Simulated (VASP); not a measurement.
# CdGa15P16 (a cell with a defect) in VASP: single point with LDA

Aim: the single point of CdGa15P16 (a cell with a defect) with LDA.

All numbers are computed with VASP 6.6.1; they aren't measurements. Logs are shortened: lines on timing, memory, paths and dates and some standing lists are left out, and cuts for length are marked.

## 1. The cell of the first run

The cell holds a defect, 32 atoms: a = 9.338 Å, b = 9.338 Å, c = 9.338 Å, α = 109.47°, β = 109.47°, γ = 109.47°.

## 2. Single point, LDA

INCAR reads:

```
ALGO = Normal ; EDIFF = 1E-6
ENCUT = 400 ; GGA_COMPAT = F
ISIF = 2 ; ISMEAR = 0
LASPH = T ; LCHARG = F
LREAL = Auto ; LWAVE = F
NBANDS = 166 ; NELECT = 288.0
NELM = 120 ; PREC = Accurate
SIGMA = 0.01
```

KPOINTS reads:

```
Automatic mesh
0
Gamma
  2 2 2
  0.5 0.5 0.5
```

POSCAR reads:

```
CdGa15P16
1.0
   -5.3913102402     -5.3913102402      5.3913102402
    5.3913102402     -5.3913102402     -5.3913102402
    5.3913102402      5.3913102402      5.3913102402
Cd Ga P
1 15 16
Direct
    0.2506118448      0.0012577111      0.7507716256
   -0.0032288252      0.0010025873     -0.0003216792
    0.4994152070      0.7474200233      0.7504906338
    0.2503268149      0.7474499929     -0.0003447830
    0.0011089597      0.7518234868      0.2478826010
    0.7504120812      0.0011337545      0.2506176385
    0.4994159436      0.0009947868      0.4969390703
   -0.0032400200      0.2501329738      0.7505096242
    0.7504030425      0.5011164629      0.7506169735
    0.5038510963      0.5037242033      0.0040590119
    0.2504389423      0.5011233216      0.2506138058
    0.0011526190      0.4983785380      0.5013834415
    0.7477687960      0.7519483147      0.5014649479
    0.7531042320      0.2545217407      0.0040208963
    0.5038356711      0.2545433407      0.2532433170
    0.2503371452      0.2501168517      0.4969655509
    0.2503249780      0.7386662246      0.7505350703
   -0.0003300462      0.7503436801     -0.0022320199
    0.5010443637      0.4988552024      0.7505222153
    0.2503096249      0.4988460042      0.0012386069
    0.0032328988      0.5031515213      0.2526801615
    0.7524349791      0.7539203049      0.2526788626
    0.4975747740      0.7503596430      0.4998620950
   -0.0119119788      0.0010787399      0.7506128004
    0.7481588397      0.2517416266      0.7504867741
    0.5129267343      0.2635518271      0.0130737757
    0.2503061565      0.2517501858      0.2483720269
   -0.0003106720      0.2482544637      0.4998694538
    0.7524421160      0.5031561828      0.5034144156
    0.7481496326      0.0009794749      0.0012384676
    0.5010506267      0.0010074555      0.2483695335
    0.2502916008      0.0009732863      0.4881654691
```

Potentials or basis: VASP PAW LDA potentials, release 64 (Cd, Ga_d, P).

Started as:

```bash
> cat potpaw_LDA.64/Cd/POTCAR potpaw_LDA.64/Ga_d/POTCAR potpaw_LDA.64/P/POTCAR > POTCAR
> mpirun -np 1 vasp_std > vasp.out
```

OUTCAR:

```text
EDIFF = 1E-6
   ENCUT = 400
   ISIF = 2
   ISMEAR = 0
   LASPH = T
   LREAL = Auto
   NELECT = 288.0
   NELM = 120
   PREC = Accurate

 ion  position               nearest neighbor table
   1  0.251  0.001  0.751-  26 2.45  32 2.45  24 2.45  17 2.45
   2  0.997  0.001  1.000-  24 2.30  30 2.33  18 2.34  27 2.34
   3  0.499  0.747  0.750-  17 2.30  19 2.33  23 2.34  30 2.34
   4  0.250  0.747  1.000-  17 2.30  20 2.33  18 2.34  31 2.34
   5  0.001  0.752  0.248-  32 2.30  18 2.33  22 2.34  21 2.34
   6  0.750  0.001  0.251-  28 2.32  31 2.32  30 2.32  22 2.32
[... 24 lines left out ...]
  31  0.501  0.001  0.248-   6 2.32   7 2.33  15 2.34   4 2.34
  32  0.250  0.001  0.488-   7 2.30  16 2.30   5 2.30   1 2.45

  LATTYP: Found a body centered cubic cell.
 ALAT       =    10.7826204804

  Lattice vectors:

 A1 = (  -5.3913102402,  -5.3913102402,   5.3913102402)
 A2 = (   5.3913102402,  -5.3913102402,  -5.3913102402)
 A3 = (   5.3913102402,   5.3913102402,   5.3913102402)

Analysis of symmetry for initial positions (statically):
=====================================================================
 Subroutine PRICEL returns:
 Original cell was already a primitive cell.

 Routine SETGRP: Setting up the symmetry group for a
 body centered cubic supercell.

 Subroutine GETGRP returns: Found  1 space group operations
 (whereof  1 operations were pure point group operations)
 out of a pool of 48 trial point group operations.

The static configuration has the point symmetry C_1 .

Analysis of symmetry for dynamics (positions and initial velocities):
=====================================================================
 Subroutine PRICEL returns:
 Original cell was already a primitive cell.

 Routine SETGRP: Setting up the symmetry group for a
 body centered cubic supercell.

 Subroutine GETGRP returns: Found  1 space group operations
 (whereof  1 operations were pure point group operations)
 out of a pool of 48 trial point group operations.

The dynamic configuration has the point symmetry C_1 .

 Subroutine INISYM returns: Found  1 space group operations
 (whereof  1 operations are pure point group operations),
 and found     1 'primitive' translations

----------------------------------------------------------------------------------------
[... 135 lines left out ...]
   NSW    =      0    number of steps for IOM
   IBRION =     -1    ionic relax: 0-MD 1-quasi-New 2-CG
   NFREE  =      0    steps in history (QN), initial steepest desc. (CG)
   ISIF   =      2    stress and relaxation
   ISYM   =      2    0-nonsym 1-usesym 2-fastsym
   POTIM  = 0.5000    time-step for ionic-motion
   TEBEG  =    0.0;   TEEND  =   0.0 temperature during run
   PSTRESS=    0.0 pullay stress
   NELECT =     288.0000    total number of electrons
   NUPDOWN=      -1.0000    fix difference up-down
   EMIN   =  10.00;   EMAX   =-10.00  energy-range for DOS
   EFERMI =   0.00;   METHOD = LEGACY
   ISMEAR =     0;   SIGMA  =   0.01  broadening in eV -4-tet -1-fermi 0-gaus
   EFERMI_NEDOS =   21; number of points for ismear=-14 and -15
   IALGO  =     38    algorithm
   IMIX   =      4    mixing-type and parameters
     AMIX     =   0.40;   BMIX     =  1.00
     AMIX_MAG =   1.60;   BMIX_MAG =  1.00
  volume/ion in A,a.u.               =      19.59       132.19
  Fermi-wavevector in a.u.,A,eV,Ry     =   1.263256  2.387208 21.712388  1.595815
  Thomas-Fermi vector in A             =   2.396622
   LORBIT       =      0    0 simple, 1 ext, 2 COOP (PROOUT), +10 PAW based schemes
   GGA     = CA    functional components
   LHFCALC =     F    Hartree Fock is set to
   AEXX    =    0.0000 exact exchange contribution
   IVDW    =     0    specifies the selected vdW correction
   LEPSILON=     F    determine dielectric tensor
   LRPA    =     F    only Hartree local field effects (RPA)
 non-spin polarized calculation
 Gauss-broadening in eV      SIGMA  =   0.01
  energy-cutoff  :      400.00
  volume of cell :      626.82
 maximum number of plane-waves:     11392
 NGX is ok and might be reduce to    64

 number of electron     288.0000059 magnetization

 Free energy of the ion-electron system (eV)
  ---------------------------------------------------
  ext. energy  EPLUGINS =         0.00000000
  ---------------------------------------------------
  free energy    TOTEN  =      -158.83015836 eV

  energy without entropy =     -158.83015836  energy(sigma->0) =     -158.83015836

 E-fermi :   4.5299     XC(G=0): -10.3616

 val. band max:        4.4828561987   @ k =   0.2500   0.2500   0.2500
 cond. band min:       6.2777426286   @ k =  -0.2500   0.2500   0.2500
 fundamental gap:      1.7948864300
 Fermi energy:         4.5299052687

 k-point     1 :       0.2500    0.2500    0.2500
  band No.  band energies     occupation
      1     -10.1155      2.00000
      2     -10.1154      2.00000
      3     -10.1150      2.00000
      4     -10.1150      2.00000
      5     -10.1150      2.00000
      6     -10.1136      2.00000
[... 625 lines left out ...]
    155       7.8647      0.00000
    156       7.9631      0.00000
 [bands above 156 left out]

------------------------ aborting loop because EDIFF is reached ----------------------------------------

  FORCE on cell =-STRESS in cart. coord.  units (eV):
  Direction    XX          YY          ZZ          XY          YZ          ZX
  --------------------------------------------------------------------------------------
  -------------------------------------------------------------------------------------
  Total       14.4185163     14.4166696     14.4123835     -0.0055700     -0.0045085      0.0047397
  in kB       36.8543022     36.8495818     36.8386266     -0.0142371     -0.0115238      0.0121148
  external PRESSURE =      36.8475036 kB  Pullay stress =       0.0000000 kB

 VOLUME and BASIS-vectors are now :
 -----------------------------------------------------------------------------
  energy-cutoff  :      400.00
  volume of cell :      626.82
      direct lattice vectors                 reciprocal lattice vectors
    -5.391310240 -5.391310240  5.391310240     0.000000000 -0.092741834  0.092741834
     5.391310240 -5.391310240 -5.391310240     0.092741834 -0.092741834  0.000000000
     5.391310240  5.391310240  5.391310240     0.092741834  0.000000000  0.092741834

 POSITION                                       TOTAL-FORCE (eV/Angst)
 -----------------------------------------------------------------------------------
      2.70330      2.68974      5.39199        -0.004099      0.003623     -0.003453
      0.02108      0.01027     10.75807        -0.001303     -0.001810      0.002820
      5.38320     -2.67595      2.70906         0.003147     -0.005558     -0.001593
      8.06960      0.01013      2.70931         0.004295     -0.003024     -0.002113
      5.38375     -2.72288     -2.71092         0.000665      0.001237      0.002425
     -2.68843     -2.70066      5.39075        -0.002992      0.002127     -0.000766
[... 24 lines left out ...]
     -1.35685     -1.36771      4.03493         0.000755      0.000481     -0.000960
      1.28770      1.27720      3.97600        -0.024206     -0.024951     -0.024669
 -----------------------------------------------------------------------------------
    total drift:                               -0.004362      0.003127     -0.000120

  FREE ENERGIE OF THE ION-ELECTRON SYSTEM (eV)
  ---------------------------------------------------
  free  energy   TOTEN  =      -158.8301583571 eV

  energy  without entropy=     -158.8301583571  energy(sigma->0) =     -158.83015836
```

OSZICAR:

```text
N       E                     dE             d eps       ncg     rms          rms(c)
DAV:   1     0.347578332366E+04    0.34758E+04   -0.99191E+04  1366   0.222E+03
DAV:   2     0.646771300570E+03   -0.28290E+04   -0.27504E+04  1376   0.664E+02
DAV:   3    -0.813742043115E+02   -0.72815E+03   -0.68403E+03  1600   0.226E+02
DAV:   4    -0.159842633214E+03   -0.78468E+02   -0.77188E+02  1624   0.718E+01
DAV:   5    -0.164746388902E+03   -0.49038E+01   -0.48780E+01  1968   0.193E+01    0.198E+01
DAV:   6    -0.159572656927E+03    0.51737E+01   -0.10527E+01  1872   0.182E+01    0.128E+01
DAV:   7    -0.158898389562E+03    0.67427E+00   -0.72440E+00  1544   0.577E+00    0.445E+00
DAV:   8    -0.158829668327E+03    0.68721E-01   -0.11014E+00  1546   0.593E+00    0.210E+00
DAV:   9    -0.158831406276E+03   -0.17379E-02   -0.16072E-01  1512   0.474E+00    0.454E-01
DAV:  10    -0.158829601487E+03    0.18048E-02   -0.58308E-02  1676   0.219E+00    0.239E-01
DAV:  11    -0.158830139863E+03   -0.53838E-03   -0.13479E-02  1784   0.553E-01    0.124E-01
DAV:  12    -0.158830072927E+03    0.66936E-04   -0.20173E-03  1792   0.595E-01    0.779E-02
DAV:  13    -0.158830125182E+03   -0.52255E-04   -0.64282E-04  1456   0.276E-01    0.317E-02
DAV:  14    -0.158830154319E+03   -0.29137E-04   -0.30836E-04  1768   0.882E-02    0.266E-02
DAV:  15    -0.158830156392E+03   -0.20727E-05   -0.40267E-05  1384   0.593E-02    0.180E-02
DAV:  16    -0.158830157435E+03   -0.10431E-05   -0.15907E-05  1288   0.525E-02    0.604E-03
DAV:  17    -0.158830158039E+03   -0.60371E-06   -0.10712E-05  1216   0.305E-02    0.327E-03
DAV:  18    -0.158830158357E+03   -0.31861E-06   -0.40118E-06  1080   0.114E-02
   1 F= -.15883016E+03 E0= -.15883016E+03  d E =-.924447E-12
```

stdout:

```text
POSCAR found type information on POSCAR CdGaP
 POSCAR found :  3 types and      32 ions
 scaLAPACK will be used
 LDA part: xc-table for (Slater(with rela. corr.)+CA(PZ))
 , standard interpolation
 POSCAR, INCAR and KPOINTS ok, starting setup
 FFT: planning ... GRIDC
 FFT: planning ... GRID_SOFT
 FFT: planning ... GRID
 WAVECAR not read
 entering main loop
 the old and the new charge density differ
 old charge density:   287.00000 new  288.00001
    0.198E+01
```

Run time: 19 min. Hardware: 1 thread of Oxide Virtual Turin-like, shared host; peak memory 0.5 GiB.

Results:

```yaml
Free_energy: -158.8302 eV
Largest_force: 0.046 eV/Å
```

Forces on the atoms (eV/Å):
```
Cd  -0.004  0.004 -0.003
Ga  -0.001 -0.002  0.003
Ga   0.003 -0.006 -0.002
Ga   0.004 -0.003 -0.002
Ga   0.001  0.001  0.002
Ga  -0.003  0.002 -0.001
Ga   0.002  0.002  0.005
Ga  -0.001 -0.003  0.003
Ga  -0.003  0.003  0.000
Ga  -0.002  0.002 -0.001
Ga  -0.003  0.003 -0.001
Ga   0.001 -0.003 -0.003
Ga  -0.004 -0.001  0.002
Ga   0.002  0.002 -0.002
Ga  -0.003  0.001 -0.002
Ga   0.004  0.002  0.003
P   -0.024  0.024  0.023
P    0.000 -0.001 -0.001
P    0.000  0.000  0.000
P    0.001  0.000  0.000
P    0.001  0.000  0.000
P    0.001 -0.001  0.002
P    0.003  0.001  0.000
P    0.024  0.026 -0.026
P   -0.001  0.000 -0.001
P    0.027 -0.026  0.025
P    0.000  0.000  0.001
P    0.000  0.001  0.000
P    0.001 -0.003  0.001
P   -0.002  0.000  0.000
P    0.001  0.000 -0.001
P   -0.024 -0.025 -0.025
```

Caveat: the cell carries a net charge on a neutralising background, which shifts energy and pressure; the cell is charged against a uniform background, so pressure and absolute levels hang on convention.
